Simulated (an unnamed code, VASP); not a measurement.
AlBAs2 in VASP and in the unnamed code

```
B As Al
1.0
     3.66399    0.00000    0.00000
     0.00000    7.50249    0.00000
     0.00000    0.00000    5.23007
B As Al
2 4 2
Direct
  0.00000 0.60438 0.00805
  0.50000 0.39562 0.50805
  0.50000 0.60053 0.78245
  0.00000 0.39947 0.28245
  0.50000 0.15481 0.70883
  0.00000 0.84519 0.20883
  0.00000 0.13615 0.00067
  0.50000 0.86385 0.50067
```

Alike in both runs: task single point; functional HSE06; k mesh 4 × 2 × 4; no spin polarisation.

|  | VASP | unnamed code |
| --- | --- | --- |
| version | VASP 6.6.1 | unnamed code |
| potentials or method | VASP PAW PBE potentials, release 64 (B, As, Al) | plane waves, PAW |
| plane-wave cutoff (eV) | 420 | 420 |
| occupations | gaussian, width 0.01 eV | fixed |
| valence electrons in the cell | 32 | 72 |

The unnamed code gave:

```
gap on the k mesh at the Fermi level (eV) : 1.17
rms of the force components (eV/Å)        : 0.047
```

Task: What did VASP give for the same quantities?

Result: gap on the k mesh at the Fermi level (eV): 1.18; rms of the force components (eV/Å): 0.038.

VASP's potentials hold 32 valence electrons a cell and the unnamed code's 72, so a difference there can come from the potentials and not from the codes. The unnamed code's warnings: stress exchange threshold loose, stress scf threshold loose.

The k mesh is coarse, so the values compare programs but aren't converged.

Run times:

|  | VASP | unnamed code |
| --- | --- | --- |
| wall time | not given | 6.3 min |
| run on | 1 core | 4 threads |
| processor | AMD EPYC 7R43 (Zen 3) | Intel Xeon at 2.5 GHz (Skylake/Cascade Lake) |
| launch command | `mpirun -np 1 vasp_std > vasp.out` | `dft run input.yaml --threads 4 --pin off --max-ram 6451MiB --backend cpu --events-out ev --progress --plain --runs-dir out` |

Each time is that of a single run on a host shared with other jobs, which can slow it. A run may also have computed things that aren't shown. The unnamed code was a development build. These times show the scale of the cost.
